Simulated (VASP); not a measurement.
Here is a VASP 6.6.1 calculation.

File INCAR:

```
SYSTEM = TiO2
PREC = Accurate
ENCUT = 600
EDIFF = 1E-6
ISMEAR = 0
SIGMA = 0.05
LREAL = .FALSE.
LASPH = .TRUE.
NELM = 200
ALGO = Normal
ISIF = 2
LWAVE = .FALSE.
LCHARG = .FALSE.
LMAXMIX = 4
LDAU = .TRUE.
LDAUTYPE = 2
LDAUL = 2 -1
LDAUU = 4 0
LDAUJ = 0 0
LDAUPRINT = 1
GGA = PE
NBANDS = 33
GGA_COMPAT = .FALSE.
```

Contents of KPOINTS:

```
regular mesh
0
G
  8 8 8
  0 0 0
```

The input POSCAR:

```
TiO2
1.0
   -2.0562453961      2.0562453961      4.2130411922
    2.0562453961     -2.0562453961      4.2130411922
    2.0562453961      2.0562453961     -4.2130411922
Ti O
2 4
Direct
    0.0000000000      0.0000000000      0.0000000000
    0.7500000000      0.2500000000      0.5000000000
    0.2052682436      0.2052682436      0.0000000000
    0.9552682436      0.4552682436      0.5000000000
    0.5447317564      0.0447317564      0.5000000000
    0.7947317564      0.7947317564      0.0000000000
```

Potentials or basis: VASP PAW PBE potentials, release 64 (Ti_sv, O).

Launch:

```sh
$ cat potpaw_PBE.64/Ti_sv/POTCAR potpaw_PBE.64/O/POTCAR > POTCAR
$ mpirun -np 1 vasp_std > vasp.out
```

**Question.** Estimate the largest force.

**Answer.** 5.589 eV/Å.

**Question.** What does it give for the band gap on the k mesh?

**Answer.** 2.64 eV (least direct gap 2.66 eV).

**Question.** What does it give for the pressure?

**Answer.** 25.4 GPa.

Stress tensor (GPa, compression positive):
```
-6.03  0.00  0.00
 0.00 -6.03  0.00
 0.00  0.00 88.15
```

Caveat: the stress differs along the axes, from -6 to 88 GPa; forces of over 1 eV/Å act on the atoms, so gaps and moduli don't describe the material at rest. A k mesh can miss the band edges.

Time and hardware: the PBE+U single point behind this (6 atoms in its input) took 3.3 min of wall time on one MPI rank of virtual AMD Turin. The host was shared, so the time is rough.
